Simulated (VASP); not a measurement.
# BPb (P4/nmm) in VASP: single point with PBE

Aim: the single point of BPb with PBE.

Everything below comes from runs of VASP 6.6.1. Logs are shortened: lines on timing, memory, paths and dates and some standing lists are left out, and cuts for length are marked.

**1. The cell of the first run**

The structure is tetragonal, space group P4/nmm (No. 129). Conventional cell: a = 4.332 Å, b = 4.332 Å, c = 4.228 Å, α = 90.00°, β = 90.00°, γ = 90.00°. Within 3.6 Å of B (site symmetry -4m2) lie 8 Pb at 2.73 to 3.36 Å and 4 B at 3.06 Å. Within 3.6 Å of Pb (site symmetry 4mm) lie 8 B at 2.73 to 3.36 Å and 4 Pb at 3.20 Å.

**2. Single point, PBE**

Contents of INCAR:

```
PREC     = Accurate       # precision mode
ENCUT    = 500            # plane-wave cutoff, eV
EDIFF    = 1E-6           # SCF threshold, eV
ISMEAR   = 0              # smearing method
SIGMA    = 0.082          # smearing width, eV
LREAL    = False          # projectors in reciprocal space
LASPH    = True           # aspherical terms in the spheres
NELM     = 120            # most SCF steps
ALGO     = Normal         # electronic algorithm
ISIF     = 2              # what is computed and relaxed
LWAVE    = False          # write WAVECAR
LCHARG   = False          # write CHGCAR
GGA      = PE             # functional
NBANDS   = 25             # bands
GGA_COMPAT= False
```

Contents of KPOINTS:

```
regular mesh
0
Gamma
  4 4 4
```

Contents of POSCAR:

```
BPb
1.0
    4.3317580000      0.0000000000      0.0000000000
    0.0000000000      4.3317580000      0.0000000000
    0.0000000000      0.0000000000      4.2275460000
B Pb
2 2
Direct
    0.0000000000      0.0000000000      0.0000000000
    0.5000000000      0.5000000000      0.0000000000
    0.0000000000      0.5000000000      0.3918000000
    0.5000000000      0.0000000000      0.6082000000
```

Potentials or basis: VASP PAW PBE potentials, release 64 (B, Pb_d).

Started as:

```
> cat potpaw_PBE.64/B/POTCAR potpaw_PBE.64/Pb_d/POTCAR > POTCAR
> mpirun -np 1 vasp_std > vasp.out
```

OUTCAR:

```text
PREC = Accurate
   ENCUT = 500
   EDIFF = 1E-6
   ISMEAR = 0
   LREAL = False
   LASPH = True
   NELM = 120
   ISIF = 2
   GGA = PE

 ion  position               nearest neighbor table
   1  0.000  0.000  0.000-   3 2.73   4 2.73   3 2.73   4 2.73
   2  0.500  0.500  0.000-   3 2.73   4 2.73   4 2.73   3 2.73
   3  0.000  0.500  0.392-   1 2.73   2 2.73   1 2.73   2 2.73   4 3.20   4 3.20   4 3.20   4 3.20

   4  0.500  0.000  0.608-   1 2.73   2 2.73   2 2.73   1 2.73   3 3.20   3 3.20   3 3.20   3 3.20

  LATTYP: Found a simple tetragonal cell.
 ALAT       =     4.3317580000
 C/A-ratio  =     0.9759423310

  Lattice vectors:

 A1 = (   4.3317580000,   0.0000000000,   0.0000000000)
 A2 = (   0.0000000000,   4.3317580000,   0.0000000000)
 A3 = (   0.0000000000,   0.0000000000,   4.2275460000)

Analysis of symmetry for initial positions (statically):
=====================================================================
 Subroutine PRICEL returns:
 Original cell was already a primitive cell.

 Routine SETGRP: Setting up the symmetry group for a
 simple tetragonal supercell.

 Subroutine GETGRP returns: Found 16 space group operations
 (whereof  8 operations were pure point group operations)
 out of a pool of 16 trial point group operations.

The static configuration has the point symmetry D_2d.
 The point group associated with its full space group is D_4h.

Analysis of symmetry for dynamics (positions and initial velocities):
=====================================================================
 Subroutine PRICEL returns:
 Original cell was already a primitive cell.

 Routine SETGRP: Setting up the symmetry group for a
 simple tetragonal supercell.

 Subroutine GETGRP returns: Found 16 space group operations
 (whereof  8 operations were pure point group operations)
 out of a pool of 16 trial point group operations.

The dynamic configuration has the point symmetry D_2d.
 The point group associated with its full space group is D_4h.

 Subroutine INISYM returns: Found 16 space group operations
 (whereof  8 operations are pure point group operations),
 and found     1 'primitive' translations

----------------------------------------------------------------------------------------

[... 85 lines left out ...]
   LSORBIT =      F    spin-orbit coupling
   LASPH  =      T    aspherical Exc in radial PAW
   ENCUT  =  500.0 eV  36.75 Ry    6.06 a.u.   7.90  7.90  7.71*2*pi/ulx,y,z
   NELM   =    120;   NELMIN=  2; NELMDL= -5     # of ELM steps
   EDIFF  = 0.1E-05   stopping-criterion for ELM
   LREAL  =      F    real-space projection
   EDIFFG = 0.1E-04   stopping-criterion for IOM
   NSW    =      0    number of steps for IOM
   IBRION =     -1    ionic relax: 0-MD 1-quasi-New 2-CG
   NFREE  =      0    steps in history (QN), initial steepest desc. (CG)
   ISIF   =      2    stress and relaxation
   ISYM   =      2    0-nonsym 1-usesym 2-fastsym
   POTIM  = 0.5000    time-step for ionic-motion
   TEBEG  =    0.0;   TEEND  =   0.0 temperature during run
   PSTRESS=    0.0 pullay stress
   NELECT =      34.0000    total number of electrons
   NUPDOWN=      -1.0000    fix difference up-down
   EMIN   =  10.00;   EMAX   =-10.00  energy-range for DOS
   EFERMI =   0.00;   METHOD = LEGACY
   ISMEAR =     0;   SIGMA  =   0.08  broadening in eV -4-tet -1-fermi 0-gaus
   EFERMI_NEDOS =   21; number of points for ismear=-14 and -15
   IALGO  =     38    algorithm
   IMIX   =      4    mixing-type and parameters
     AMIX     =   0.40;   BMIX     =  1.00
     AMIX_MAG =   1.60;   BMIX_MAG =  1.00
  volume/ion in A,a.u.               =      19.83       133.83
  Fermi-wavevector in a.u.,A,eV,Ry     =   1.234323  2.332533 20.729208  1.523554
  Thomas-Fermi vector in A             =   2.369018
   LORBIT       =      0    0 simple, 1 ext, 2 COOP (PROOUT), +10 PAW based schemes
   GGA     = PE    functional components
   LHFCALC =     F    Hartree Fock is set to
   AEXX    =    0.0000 exact exchange contribution
   IVDW    =     0    specifies the selected vdW correction
   LEPSILON=     F    determine dielectric tensor
   LRPA    =     F    only Hartree local field effects (RPA)
 non-spin polarized calculation
 Gauss-broadening in eV      SIGMA  =   0.08
  energy-cutoff  :      500.00
  volume of cell :       79.33
 maximum number of plane-waves:      2042
 NGX is ok and might be reduce to    32

 number of electron      34.0000007 magnetization

 Free energy of the ion-electron system (eV)
  ---------------------------------------------------
  ext. energy  EPLUGINS =         0.00000000
  ---------------------------------------------------
  free energy    TOTEN  =       -13.86669180 eV

  energy without entropy =      -13.85096207  energy(sigma->0) =      -13.85882693

 E-fermi :   6.3133     XC(G=0): -10.4655

 val. band max:        6.2644238228   @ k =   0.5000   0.0000   0.5000
 cond. band min:       6.3373062728   @ k =   0.5000   0.2500   0.2500
 fundamental gap:      0.0728824500
 Fermi energy:         6.3132681865

 k-point     1 :       0.0000    0.0000    0.0000
  band No.  band energies     occupation
      1     -10.7040      2.00000
      2     -10.6102      2.00000
      3     -10.3951      2.00000
      4     -10.3252      2.00000
      5     -10.3252      2.00000
      6     -10.3210      2.00000
[... 493 lines left out ...]
     24      14.5274      0.00000
     25      16.2827      0.00000

------------------------ aborting loop because EDIFF is reached ----------------------------------------

  FORCE on cell =-STRESS in cart. coord.  units (eV):
  Direction    XX          YY          ZZ          XY          YZ          ZX
  --------------------------------------------------------------------------------------
  -------------------------------------------------------------------------------------
  Total        0.6236035      0.6236035     -1.1777386      0.0000000     -0.0000000      0.0000000
  in kB       12.5951229     12.5951229    -23.7871704      0.0000000     -0.0000000      0.0000000
  external PRESSURE =       0.4676918 kB  Pullay stress =       0.0000000 kB

 VOLUME and BASIS-vectors are now :
 -----------------------------------------------------------------------------
  energy-cutoff  :      500.00
  volume of cell :       79.33
      direct lattice vectors                 reciprocal lattice vectors
     4.331758000  0.000000000  0.000000000     0.230853155  0.000000000  0.000000000
     0.000000000  4.331758000  0.000000000     0.000000000  0.230853155  0.000000000
     0.000000000  0.000000000  4.227546000     0.000000000  0.000000000  0.236543848

 POSITION                                       TOTAL-FORCE (eV/Angst)
 -----------------------------------------------------------------------------------
      0.00000      0.00000      0.00000        -0.000000      0.000000      0.000000
      2.16588      2.16588      0.00000        -0.000000      0.000000      0.000000
      0.00000      2.16588      1.65635        -0.000000      0.000000     -0.995519
      2.16588      0.00000      2.57119         0.000000      0.000000      0.995519
 -----------------------------------------------------------------------------------
    total drift:                                0.000000      0.000000      0.000000

  FREE ENERGIE OF THE ION-ELECTRON SYSTEM (eV)
  ---------------------------------------------------
  free  energy   TOTEN  =       -13.8666917985 eV

  energy  without entropy=      -13.8509620660  energy(sigma->0) =      -13.85882693
```

stdout:

```text
POSCAR found type information on POSCAR B Pb
 POSCAR found :  2 types and       4 ions
 scaLAPACK will be used
 LDA part: xc-table for (Slater+PW92), standard interpolation
 POSCAR, INCAR and KPOINTS ok, starting setup
 FFT: planning ... GRIDC
 FFT: planning ... GRID_SOFT
 FFT: planning ... GRID
 WAVECAR not read
 entering main loop
```

Run time: 26 s. Hardware: 1 thread of Intel Xeon 8481C, shared host; peak memory 0.18 GiB.

What came out:

* Free energy: -13.8667 eV
* Pressure: 0.0 GPa
* Largest force: 0.996 eV/Å
* Band gap on the k mesh: zero (bands 17 and 18 overlap by 4.41 eV)

Forces in eV/Å, atoms in the order of the input:
```
B    0.000  0.000  0.000
B    0.000  0.000  0.000
Pb   0.000  0.000 -0.996
Pb   0.000  0.000  0.996
```

Stress tensor (GPa, compression positive):
```
 1.26  0.00  0.00
 0.00  1.26  0.00
 0.00  0.00 -2.38
```

Caveat: the k points lie up to 0.37 Å⁻¹ apart, too coarse for converged energies and pressures of a metal; spin-orbit coupling is left out, which moves the levels of the heavy elements.

The gap in the log of VASP goes by the Fermi energy; the results here count the filled bands.